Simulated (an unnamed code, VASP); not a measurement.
## CaMg: VASP beside the unnamed code

File INCAR:

```
SYSTEM = CaMg
  PREC = Accurate
  ENCUT = 520
  EDIFF = 1E-6
  ISMEAR = 0
  SIGMA = 0.15
  LREAL = .FALSE.
  LASPH = .TRUE.
  NELM = 80
  ALGO = Normal
  ISIF = 2
  LWAVE = .FALSE.
  LCHARG = .FALSE.
  NBANDS = 13
```

File KPOINTS:

```
regular mesh
0
G
  15 15 8
  0 0 0
```

File POSCAR:

```
CaMg
1.0
    3.5580749875      0.0000000000      0.0000000000
   -1.7790374937      3.0813833277      0.0000000000
    0.0000000000      0.0000000000      5.6222980000
Ca Mg
1 1
Direct
    0.0000000000      0.0000000000      0.5000000000
    0.6666666667      0.3333333333      0.0000000000
```

Input for the unnamed code:

```yaml
crystal:
  lattice:
    - [3.5580749875, 0.0, 0.0]
    - [-1.7790374937, 3.0813833277, 0.0]
    - [0.0, 0.0, 5.622298]
  atoms:
    - { symbol: Ca, position: [0.0, 0.0, 0.5] }
    - { symbol: Mg, position: [0.6666666667, 0.3333333333, 0.0] }
basis:
  ecutwfc: 420
kpoints:
  mp_grid: { grid: [15, 15, 8] }
hamiltonian:
  xc: lda
scf:
  occupations: { method: gaussian, width: 0.15 }
output:
  forces: true
  stress: true
  eigenvalues: true
```

Change from the starting cell: strain -0.030 along x and y, +0.000 along z, atoms carried along.

Alike in both runs: task single point; functional LDA; k mesh 15 × 15 × 8; occupations gaussian, width 0.15 eV; no spin polarisation.

```csv
,VASP,unnamed code
version,VASP 6.6.1,unnamed code
potentials or method,"VASP PAW LDA potentials, release 64 (Ca_sv, Mg)","scalar-relativistic, plane waves, PAW"
plane-wave cutoff (eV),520,420
valence electrons in the cell,12,20
```

|  | VASP | unnamed code | unnamed code less VASP |
| --- | --- | --- | --- |
| gap on the k mesh at the Fermi level (eV) | none | none | - |
| pressure (GPa) | -0.8 | -0.7 | +0.17 |
| traceless stress, the component that is largest in VASP (GPa) | -1.10 | -1.03 | +0.074 |

LDA's correlation is that of Perdew and Zunger in VASP and of Perdew and Wang (1992) in the unnamed code. A gap of «none» marks a metal or a gap that the smearing closes. VASP's potentials hold 12 valence electrons a cell and the unnamed code's 20, so a difference there can come from the potentials and not from the codes.
